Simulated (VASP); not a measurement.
Ni2H: single point with PBEsol

Crystal: Ni2H.

```
Ni H
1.0
     1.26424    0.72991    4.14203
    -1.26424    0.72991    4.14203
     0.00000   -1.45982    4.14203
Ni H
2 1
Direct
  0.74727 0.74727 0.74727
  0.25273 0.25273 0.25273
  0.50000 0.50000 0.50000
```

```json
{
 "Program": "VASP 6.6.1",
 "Task": "single point",
 "Functional": "PBEsol",
 "Potentials or basis": "VASP PAW PBE potentials, release 64 (Ni, H)",
 "Cutoff": "600 eV",
 "k mesh": "11 × 11 × 11",
 "Occupations": "fermi-dirac, width 0.1 eV",
 "Spin": "collinear spin, antiferromagnetic start",
 "Starting moments": "[1.5, -1.5, 0.0] μB"
}
```

* Pressure: -1.6 GPa
* Largest force: 0.025 eV/Å
* Net moment: 0.00 μB per cell
* Valence electrons inside the program's atomic spheres: Ni 9.43; H 0.54

Forces in eV/Å, atoms in the order of the input:
```
Ni   0.000  0.000 -0.025
Ni   0.000  0.000  0.025
H    0.000  0.000  0.000
```

Stress tensor (GPa, compression positive):
```
-1.52  0.00  0.00
 0.00 -1.52  0.00
 0.00  0.00 -1.66
```

Levels at points of the mesh, in eV from the Fermi level:
Spin up:
```tsv
k point	band 9	band 10	band 11	band 12	band 13	band 14
(0.00, 0.00, 0.00)	-0.98	-0.98	-0.24	-0.24	4.82	14.85
```
Spin down:
```
           k point  band 7  band 8  band 9  band 10  band 11  band 12  band 13  band 14  band 15  band 16
(0.00, 0.00, 0.00)   -1.98   -1.92   -0.98    -0.98    -0.24    -0.24     4.82    14.85    22.66    23.03
```

It took 6.1 min on 1 thread of Intel(R) Xeon(R) Processor (Emerald Rapids), on a shared host, peak memory 0.33 GiB.

Caveat: the moments typed at the start vanished in this run; the PAW data sets were made with another functional, which shifts forces and pressure a little.
